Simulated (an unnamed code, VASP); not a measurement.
**One calculation of Cu, two programs**

```
CELL_PARAMETERS angstrom
0.00000 1.75898 1.75898
1.75898 0.00000 1.75898
1.75898 1.75898 0.00000
ATOMIC_POSITIONS crystal
Cu 0.00000 0.00000 0.00000
```

Alike in both runs: functional LDA; k mesh 20 × 20 × 20; occupations gaussian, width 0.1 eV; no spin polarisation.

The unnamed code relaxed the structure, and its values are those at the end. VASP's run is a single point on that final structure, the one shown.

```csv
,VASP,unnamed code
version,VASP 6.6.1,unnamed code
potentials or method,"VASP PAW LDA potentials, release 64 (Cu_sv_GW), cutoff 700 eV","scalar-relativistic, plane waves, PAW"
valence electrons in the cell,19,19
```

```tsv
	VASP	unnamed code	unnamed code less VASP
gap on the k mesh at the Fermi level (eV)	none	none	-
pressure (GPa)	-4.3	0.0	+4.35
```

LDA's correlation is that of Perdew and Zunger in VASP and of Perdew and Wang (1992) in the unnamed code. A gap of «none» marks a metal or a gap that the smearing closes. One of these differences is far larger than is usual between the two programs; its cause wasn't traced.

Cost of the runs:

- unnamed code: 3.7 s of wall time on 4 threads of an AMD EPYC 7R43 (Zen 3), started by `dft run input.yaml --threads 4 --pin off --max-ram 10240MiB --backend cpu --events-out ev --progress --plain --runs-dir out`.

Each time is that of a single run on a shared host, so it is rough. The unnamed code's time covers its whole relaxation, of 4 steps. The unnamed code was a development build. These times show the scale of the cost.
